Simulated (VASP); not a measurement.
Write the native input for VASP 6.6.1 that does the following.

* Task: single point
* Functional: PBE
* Potentials or basis: VASP PAW PBE potentials, release 64 (Cs_sv, N)
* Cutoff: 600 eV
* k mesh: 3 × 3 × 3
* Occupations: gaussian, width 0.15 eV
* Spin: no spin polarisation
* Dipole correction: no
* Further INCAR settings: ALGO = Normal; EDIFF = 1e-06; NBANDS = 24

The structure of Cs3N lies in POSCAR:

```
Cs3N
1.0
    3.4604642574      1.9978999705      4.3112190532
   -3.4604642574      1.9978999705      4.3112190532
    0.0000000000     -3.9957999411      4.3112190532
Cs N
3 1
Direct
    0.7039901847      0.7039901847      0.7039901847
    0.2960098153      0.2960098153      0.2960098153
    0.0000000000      0.0000000000      0.0000000000
    0.5000000000      0.5000000000      0.5000000000
```

The cell was generated, and may not be a known phase.

One way to write it, as run:

INCAR

```
  PREC = Accurate
  ENCUT = 600
  EDIFF = 1E-6
  ISMEAR = 0
  SIGMA = 0.15
  LREAL = False
  LASPH = True
  NELM = 120
  ALGO = Normal
  ISIF = 2
  LWAVE = False
  LCHARG = False
  GGA = PE
  NBANDS = 24
  GGA_COMPAT = False
```

KPOINTS

```
Automatic mesh
0
Gamma
  3 3 3
```

Potentials or basis: VASP PAW PBE potentials, release 64 (Cs_sv, N).

The run is started by

```console
$ cat potpaw_PBE.64/Cs_sv/POTCAR potpaw_PBE.64/N/POTCAR > POTCAR
$ mpirun -np 1 vasp_std > vasp.out
```

Results of the run:

```
Pressure               : 0.2 GPa
Largest force          : 0.052 eV/Å
Band gap on the k mesh : 0.01 eV (least direct gap 0.56 eV)
```

Caveat: the smearing spreads over this small gap; semilocal functionals underestimate gaps, and a narrow one can read as zero; spin-orbit coupling is left out, which moves the levels of the heavy elements.

Run time: 64 s on 1 thread of Intel Xeon 8259CL (shared host), peak memory 0.32 GiB.
